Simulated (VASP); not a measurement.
A run of VASP 6.6.1 is set up as follows.

INCAR

```
  PREC = Accurate
  ENCUT = 520
  EDIFF = 1E-6
  ISMEAR = -1
  SIGMA = 0.2241
  LREAL = Auto
  LASPH = True
  NELM = 100
  ALGO = Normal
  ISIF = 2
  LWAVE = False
  LCHARG = True
  GGA = PS
  LELF = True
  LVHAR = True
  NBANDS = 86
```

The input KPOINTS:

```
Automatic mesh
0
Gamma
  2 2 2
  0.5 0.5 0.5
```

File POSCAR:

```
SiGe
1.0
    2.0152437186     -3.4905045103     -6.6590150200
    2.0152437186     -3.4905045103      6.6590150200
   -8.0609748746      0.0000000000      0.0000000000
Si Ge
8 8
Direct
    0.8431528640      0.8027530453      0.1269041972
    0.3506075307      0.2299758761      0.1622395658
    0.9339597107      0.7850087027      0.6660575651
    0.4590922756      0.2902269109      0.7260057096
    0.9858391753      0.3652675160      0.3319786148
    0.4733088698      0.8516855505      0.3419324245
    0.9883351208      0.3747715550      0.8761024908
    0.4713484410      0.8396955603      0.8280729431
    0.1010024872      0.6404642528      0.1714060907
    0.5603968096      0.0719642126      0.1384074005
    0.0613958556      0.5502309146      0.6848227532
    0.5917972081      0.0732307250      0.6556104500
    0.1850541488      0.1402292011      0.3795244713
    0.6640224859      0.6392458486      0.3303806756
    0.1531346703      0.1710852230      0.8112373758
    0.6800537129      0.6992801300      0.8056828068
```

Potentials or basis: VASP PAW PBE potentials, release 64 (Si, Ge_d).

Run with:

```console
$ cat potpaw_PBE.64/Si/POTCAR potpaw_PBE.64/Ge_d/POTCAR > POTCAR
$ mpirun -np 1 vasp_std > vasp.out
```

(1) Estimate the largest force.

(2) What does it give for the pressure?

(3) Estimate the band gap on the k mesh.

Results:

(1) 3.127 eV/Å.

(2) -5.6 GPa.

(3) 0.57 eV, direct.

Caveat: the PAW data sets were made with another functional, which shifts forces and pressure a little.

Time and hardware: the PBEsol single point behind this (16 atoms in its input) took 2.6 min of wall time on one MPI rank of Intel Xeon Platinum 8488C (Sapphire Rapids). The host was shared with other jobs, which can slow a run.
